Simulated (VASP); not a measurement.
# HoNb3I: single point with PBE

HoNb3I:

```
Ho Nb I
1.0
     5.05214    0.00000    0.00000
     0.00000    5.05214    0.00000
     0.00000    0.00000    5.05214
Ho Nb I
1 3 1
Direct
  0.00000 0.00000 0.00000
  0.50000 0.50000 0.00000
  0.50000 0.00000 0.50000
  0.00000 0.50000 0.50000
  0.50000 0.50000 0.50000
```

The cell was generated, and may not be a known phase.

- Program: VASP 6.6.1
- Task: single point
- Functional: PBE
- Potentials or basis: VASP PAW PBE potentials, release 64 (Ho_3, Nb_sv, I), 4f in core
- Cutoff: 500 eV
- k mesh: 4 × 4 × 4
- Occupations: gaussian, width 0.1 eV
- Spin: no spin polarisation

The pressure is -0.1 GPa and the band gap on the k mesh is zero (an odd number of electrons rules out a gap without spin polarisation).

Levels at points of the mesh, in eV from the Fermi level:
```tsv
k point	band 24	band 25	band 26	band 27	band 28	band 29	band 30	band 31
(0.00, 0.00, 0.00)	-1.92	-1.92	-0.18	-0.18	0.27	0.27	0.27	2.25
(0.50, 0.00, 0.00)	-1.42	-0.98	-0.38	-0.12	0.19	0.84	0.84	1.09
(0.50, 0.50, 0.00)	-1.28	-0.78	-0.55	-0.28	-0.28	0.39	0.62	0.80
(0.50, 0.50, 0.50)	-0.31	-0.31	-0.31	0.08	0.08	0.08	0.83	0.83
```

It took 28 s on 1 thread of Intel(R) Xeon(R) 6975P-C (Granite Rapids), on a shared host, peak memory 0.26 GiB.

Caveat: spin-orbit coupling is left out, which moves the levels of the heavy elements; the 4f electrons are frozen in the core, so they carry no moment and show no levels; an odd number of electrons without spin polarisation forces a metal; a magnetic or distorted state may lie lower; the run has no spin polarisation. Spin polarisation is off, so any magnetic state and its effect on volume and gap are missing.
